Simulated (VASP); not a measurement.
Runs of VASP 6.6.1 on Li. The structure is that of space group Fm-3m (No. 225), or close to it. The cells are those of the table. This isn't the form of Li at room conditions, which is bcc.

```tsv
task	cell	k mesh	gap on the mesh (eV)	pressure (GPa)
relaxation of cell and atoms	relaxed to 15 GPa from a = 2.546 Å, angles 60.0°, 1 atom	18 × 18 × 18	none	15.0
single point	a = 2.684 Å, angles 60.0°, 1 atom	18 × 18 × 18	none	7.3
single point	a = 3.114 Å, angles 60.0°, 1 atom	8 × 8 × 8	none	-1.9
single point	a = 2.865 Å, angles 60.0°, 1 atom	18 × 18 × 18	none	(a)
single point	a = 2.546 Å, angles 60.0°, 1 atom	18 × 18 × 18	none	14.7
single point	a = 2.607 Å, angles 60.0°, 1 atom	18 × 18 × 18	none	11.0
single point	a = 2.961 Å, angles 60.0°, 1 atom	18 × 18 × 18	none	(b)
```

Alike in all rows: level PBEsol+D3(BJ); potentials or basis VASP PAW PBE potentials, release 64 (Li_sv); no spin polarisation; cutoff (eV) 750; smearing gaussian 0.1 eV.

Q: Fill in the values left out.

A: (a) 1.6; (b) -0.1.

Caveats: the PAW data sets were made with another functional, which shifts forces and pressure a little; the cell stands under pressure (at least some runs); the cell is relaxed towards a set pressure, so the run minimises the enthalpy, not the energy (at least some runs).

A gap of «none» marks levels without a gap at the run's occupations.

Wall times: PBEsol+D3(BJ) single point (6 runs), 9 to 30 s each; PBEsol+D3(BJ) cell relaxation, 38 s. They ran on one MPI rank of Intel Xeon (Emerald Rapids) or Intel Xeon 8481C. Launch command: `mpirun -np 1 vasp_std > vasp.out`. This isn't a like-for-like benchmark. The hosts were shared with other jobs.
